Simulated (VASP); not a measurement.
# WS2 in VASP: single point with PBEsol+D3(BJ)

Aim: the single point of WS2 with PBEsol+D3(BJ).

Program: VASP 6.6.1. These are calculated values, not measurements. Logs are shortened: lines on timing, memory, paths and dates and some standing lists are left out, and cuts for length are marked.

## Step 1: The cell of the first run

The cell holds a sheet with vacuum, 3 atoms: a = 3.124 Å, b = 3.124 Å, c = 30.080 Å, α = 90.00°, β = 90.00°, γ = 120.00°.

## Step 2: Single point, PBEsol+D3(BJ)

File INCAR:

```
SYSTEM = WS2
PREC     = Accurate       ! precision mode
ENCUT    = 400            ! plane-wave cutoff, eV
EDIFF    = 1E-6           ! SCF threshold, eV
ISMEAR   = 0              ! smearing method
SIGMA    = 0.03           ! smearing width, eV
LREAL    = .FALSE.        ! projectors in reciprocal space
LASPH    = .TRUE.         ! aspherical terms in the spheres
NELM     = 120            ! most SCF steps
ALGO     = Normal         ! electronic algorithm
ISIF     = 2              ! what is computed and relaxed
LWAVE    = .FALSE.        ! write WAVECAR
LCHARG   = .TRUE.         ! write CHGCAR
LDIPOL   = .TRUE.       
IDIPOL   = 3            
DIPOL    = 0.5 0.5 0.285
GGA      = PS             ! functional
IVDW     = 12             ! dispersion correction
LELF     = .TRUE.         ! ELF
LVHAR    = .TRUE.       
LVACPOTAV= .TRUE.       
NBANDS   = 20             ! bands
GGA_COMPAT= .FALSE.      
NELMDL   = -8
```

File KPOINTS:

```
Automatic mesh
0
G
  12 12 1
  0 0 0
```

File POSCAR:

```
WS2
1.0
    3.1238469261      0.0000000000      0.0000000000
   -1.5619234630      2.7053307955      0.0000000000
    0.0000000000      0.0000000000     30.0800000023
S W
2 1
Direct
    0.6666666667      0.3333333333      0.2326289466
    0.6666666667      0.3333333333      0.3371848832
    0.3333333333      0.6666666667      0.2849069149
```

Potentials or basis: VASP PAW PBE potentials, release 64 (S, W_sv).

On the command line:

```bash
$ cat potpaw_PBE.64/S/POTCAR potpaw_PBE.64/W_sv/POTCAR > POTCAR
$ mpirun -np 1 vasp_std > vasp.out
```

OUTCAR:

```text
SYSTEM = WS2
   PREC = Accurate
   ENCUT = 400
   EDIFF = 1E-6
   ISMEAR = 0
   LREAL = .FALSE.
   LASPH = .TRUE.
   NELM = 120
   ISIF = 2
   GGA = PS
   IVDW = 12
   NELMDL = -8
 IVDW          = 12

 ion  position               nearest neighbor table
   1  0.667  0.333  0.233-   3 2.39   3 2.39   3 2.39
   2  0.667  0.333  0.337-   3 2.39   3 2.39   3 2.39
   3  0.333  0.667  0.285-   1 2.39   2 2.39   1 2.39   2 2.39   1 2.39   2 2.39

  LATTYP: Found a hexagonal cell.
 ALAT       =     3.1238469261
 C/A-ratio  =     9.6291530007

  Lattice vectors:

 A1 = (   3.1238469261,   0.0000000000,   0.0000000000)
 A2 = (  -1.5619234630,   2.7053307955,   0.0000000000)
 A3 = (   0.0000000000,   0.0000000000,  30.0800000023)

Analysis of symmetry for initial positions (statically):
=====================================================================
 Subroutine PRICEL returns:
 Original cell was already a primitive cell.

 Routine SETGRP: Setting up the symmetry group for a
 hexagonal supercell.

 Subroutine GETGRP returns: Found 12 space group operations
 (whereof  6 operations were pure point group operations)
 out of a pool of 24 trial point group operations.

The static configuration has the point symmetry C_3v.
 The point group associated with its full space group is D_3h.

Analysis of symmetry for dynamics (positions and initial velocities):
=====================================================================
 Subroutine PRICEL returns:
 Original cell was already a primitive cell.

 Routine SETGRP: Setting up the symmetry group for a
 hexagonal supercell.

 Subroutine GETGRP returns: Found 12 space group operations
 (whereof  6 operations were pure point group operations)
 out of a pool of 24 trial point group operations.

The dynamic configuration has the point symmetry C_3v.
 The point group associated with its full space group is D_3h.

 Subroutine INISYM returns: Found 12 space group operations
 (whereof  6 operations are pure point group operations),
 and found     1 'primitive' translations

----------------------------------------------------------------------------------------

                                     Primitive cell

  volume of cell :     254.2073

  direct lattice vectors                    reciprocal lattice vectors
     3.123846926  0.000000000  0.000000000     0.320118118  0.184820282  0.000000000
    -1.561923463  2.705330796  0.000000000     0.000000000  0.369640564  0.000000000
     0.000000000  0.000000000 30.080000002     0.000000000  0.000000000  0.033244681

[... 76 lines left out ...]
   LASPH  =      T    aspherical Exc in radial PAW
   ENCUT  =  400.0 eV  29.40 Ry    5.42 a.u.   5.09  5.09 49.05*2*pi/ulx,y,z
   NELM   =    120;   NELMIN=  2; NELMDL= -8     # of ELM steps
   EDIFF  = 0.1E-05   stopping-criterion for ELM
   LREAL  =      F    real-space projection
[... 7 lines left out ...]
   TEBEG  =    0.0;   TEEND  =   0.0 temperature during run
   PSTRESS=    0.0 pullay stress
   NELECT =      26.0000    total number of electrons
   NUPDOWN=      -1.0000    fix difference up-down
   EMIN   =  10.00;   EMAX   =-10.00  energy-range for DOS
   EFERMI =   0.00;   METHOD = LEGACY
   ISMEAR =     0;   SIGMA  =   0.03  broadening in eV -4-tet -1-fermi 0-gaus
   EFERMI_NEDOS =   21; number of points for ismear=-14 and -15
   IALGO  =     38    algorithm
   IMIX   =      4    mixing-type and parameters
     AMIX     =   0.40;   BMIX     =  1.00
     AMIX_MAG =   1.60;   BMIX_MAG =  1.00
  volume/ion in A,a.u.               =      84.74       571.83
  Fermi-wavevector in a.u.,A,eV,Ry     =   0.765602  1.446779  7.975015  0.586147
  Thomas-Fermi vector in A             =   1.865759
   LORBIT       =      0    0 simple, 1 ext, 2 COOP (PROOUT), +10 PAW based schemes
   GGA     = PS    functional components
   LHFCALC =     F    Hartree Fock is set to
   AEXX    =    0.0000 exact exchange contribution
   IVDW    =    12    specifies the selected vdW correction
   LEPSILON=     F    determine dielectric tensor
   LRPA    =     F    only Hartree local field effects (RPA)
 non-spin polarized calculation
 Gauss-broadening in eV      SIGMA  =   0.03
  energy-cutoff  :      400.00
  volume of cell :      254.21
 maximum number of plane-waves:      4653
   NGX = 11   NGY = 11   NGZ = 99

 dipolmoment           0.000000      0.000000     -0.000026 electrons x Angstroem

 number of electron      26.0000005 magnetization

 dipolmoment           0.000000      0.000000      0.000005 electrons x Angstroem

 Free energy of the ion-electron system (eV)
  ---------------------------------------------------
  ext. energy  EPLUGINS =         0.00000000
  ---------------------------------------------------
  free energy    TOTEN  =       -25.24178958 eV

  energy without entropy =      -25.24178958  energy(sigma->0) =      -25.24178958

 E-fermi :  -2.8903     XC(G=0):  -2.6364

 val. band max:       -3.0787398099   @ k =   0.3333   0.3333   0.0000
 cond. band min:      -1.0882198917   @ k =   0.1667   0.1667   0.0000
 fundamental gap:      1.9905199182
 Fermi energy:        -2.8903484825

 k-point     1 :       0.0000    0.0000    0.0000
  band No.  band energies     occupation
      1     -76.9577      2.00000
      2     -41.2547      2.00000
      3     -41.0333      2.00000
      4     -41.0333      2.00000
      5     -18.0491      2.00000
      6     -16.3553      2.00000
[... 426 lines left out ...]
     19       4.1870      0.00000
     20       6.3030      0.00000

------------------------ aborting loop because EDIFF is reached ----------------------------------------

 Edisp (eV)   -0.75641

 E8    (eV) :    -0.5100

  FORCE on cell =-STRESS in cart. coord.  units (eV):
  Direction    XX          YY          ZZ          XY          YZ          ZX
  --------------------------------------------------------------------------------------
  -------------------------------------------------------------------------------------
  Total       0.03181     0.03181     0.03601     0.00000     0.00000     0.00000
  in kB       0.20046     0.20046     0.22696     0.00000     0.00000     0.00000
  external pressure =        0.21 kB  Pullay stress =        0.00 kB

 VOLUME and BASIS-vectors are now :
 -----------------------------------------------------------------------------
  energy-cutoff  :      400.00
  volume of cell :      254.21
      direct lattice vectors                 reciprocal lattice vectors
     3.123846926  0.000000000  0.000000000     0.320118118  0.184820282  0.000000000
    -1.561923463  2.705330796  0.000000000     0.000000000  0.369640564  0.000000000
     0.000000000  0.000000000 30.080000002     0.000000000  0.000000000  0.033244681

 POSITION                                       TOTAL-FORCE (eV/Angst)
 -----------------------------------------------------------------------------------
      1.56192      0.90178      6.99748        -0.000000      0.000000     -0.020050
      1.56192      0.90178     10.14252        -0.000000      0.000000      0.020050
     -0.00000      1.80355      8.57000         0.000000     -0.000000     -0.000000
 -----------------------------------------------------------------------------------
    total drift:                                0.000001     -0.000000      0.000216

  FREE ENERGIE OF THE ION-ELECTRON SYSTEM (eV)
  ---------------------------------------------------
  free  energy   TOTEN  =       -25.9981988929 eV

  energy  without entropy=      -25.9981988929  energy(sigma->0) =      -25.99819889

 vacuum level on the upper side and lower side of the slab         2.600         2.600
```

stdout:

```text
POSCAR found type information on POSCAR S W
 POSCAR found :  2 types and       3 ions
 scaLAPACK will be used
 -----------------------------------------------------------------------------
|                                                                             |
[... 23 lines left out ...]
|     field-free region was found. Please increase the size of  your cell     |
|     in the dimension of the dipole correction to obtain accurate            |
|     workfunction values.                                                    |
|                                                                             |
 -----------------------------------------------------------------------------
```

Wall time 3.6 min (1 thread of Intel Xeon 8481C, shared host); peak memory 0.28 GiB.

Results:

* Free energy: -25.9982 eV
* Largest force: 0.020 eV/Å
* Band gap on the k mesh: 1.99 eV (least direct gap 2.04 eV)
* Dispersion energy per atom: -0.252 eV

Forces in eV/Å, atoms in the order of the input:
```
S    0.000  0.000 -0.020
S    0.000  0.000  0.020
W    0.000  0.000  0.000
```

Levels at points of the mesh, in eV from the valence-band top:
```tsv
k point	band 9	band 10	band 11	band 12	band 13	band 14	band 15	band 16	band 17	band 18
(0.00, 0.00, 0.00)	-2.82	-2.28	-1.52	-1.52	-0.22	3.05	3.05	3.20	3.20	5.15
(0.50, 0.00, 0.00)	-4.57	-3.43	-2.26	-1.13	-0.99	3.11	3.48	4.10	4.90	5.25
```

Caveat: the PAW data sets were made with another functional, which shifts forces and pressure a little; spin-orbit coupling is left out, which moves the levels of the heavy elements.
